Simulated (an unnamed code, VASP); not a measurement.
## One calculation of SiS2, two programs

Contents of INCAR:

```
SYSTEM = SiS2
PREC = Accurate ; ENCUT = 500
EDIFF = 1E-6 ; ISMEAR = 0
SIGMA = 0.2 ; LREAL = .False.
LASPH = .True. ; NELM = 120
ALGO = Normal ; ISIF = 2
LWAVE = .False. ; LCHARG = .True.
GGA = PE ; LELF = .True.
LVHAR = .True. ; NBANDS = 15
GGA_COMPAT = .False.
```

KPOINTS

```
Automatic mesh
0
Gamma
  6 6 6
  0 0 0
```

File POSCAR:

```
SiS2
1.0
    0.0000000000      2.9469662673      2.9469662673
    2.9469662673      0.0000000000      2.9469662673
    2.9469662673      2.9469662673      0.0000000000
Si S
1 2
Direct
    0.0000000000      0.0000000000      0.0000000000
    0.2500000000      0.2500000000      0.2500000000
    0.7500000000      0.7500000000      0.7500000000
```

Input for the unnamed code:

```yaml
crystal:
  lattice:
    - [0.0, 2.9469662673, 2.9469662673]
    - [2.9469662673, 0.0, 2.9469662673]
    - [2.9469662673, 2.9469662673, 0.0]
  atoms:
    - { symbol: Si, position: [0.0, 0.0, 0.0] }
    - { symbol: S, position: [0.25, 0.25, 0.25] }
    - { symbol: S, position: [0.75, 0.75, 0.75] }
kpoints:
  mp_grid: { grid: [6, 6, 6] }
hamiltonian:
  xc: pbe
scf:
  occupations: { method: gaussian, width: 0.2 }
  n_extra_bands: 4
output:
  forces: true
  stress: true
  eigenvalues: true
```

Alike in both runs: task single point; functional PBE; k mesh 6 × 6 × 6; occupations gaussian, width 0.2 eV; no spin polarisation.

```csv
,VASP,unnamed code
version,VASP 6.6.1,unnamed code
potentials or method,"VASP PAW PBE potentials, release 64 (Si, S)",plane waves
plane-wave cutoff (eV),500,420
valence electrons in the cell,16,16
```

```tsv
	VASP	unnamed code	unnamed code less VASP
pressure (GPa)	0.8	0.9	+0.08
```

Run times:

|  | unnamed code | VASP |
| --- | --- | --- |
| wall time | 0.73 s | not given |
| run on | 4 threads | 1 core |
| processor | Arm Neoverse N1 | Intel Xeon 8259CL |
| launch command | `dft run input.yaml --threads 4 --pin off --max-ram 3686MiB --backend cpu --events-out ev --progress --plain --runs-dir out` | `mpirun -np 1 vasp_std > vasp.out` |

Each run was timed once on a shared host, so it is rough. A time includes anything else that the run computed. The unnamed code was a development build. These times show the scale of the cost.
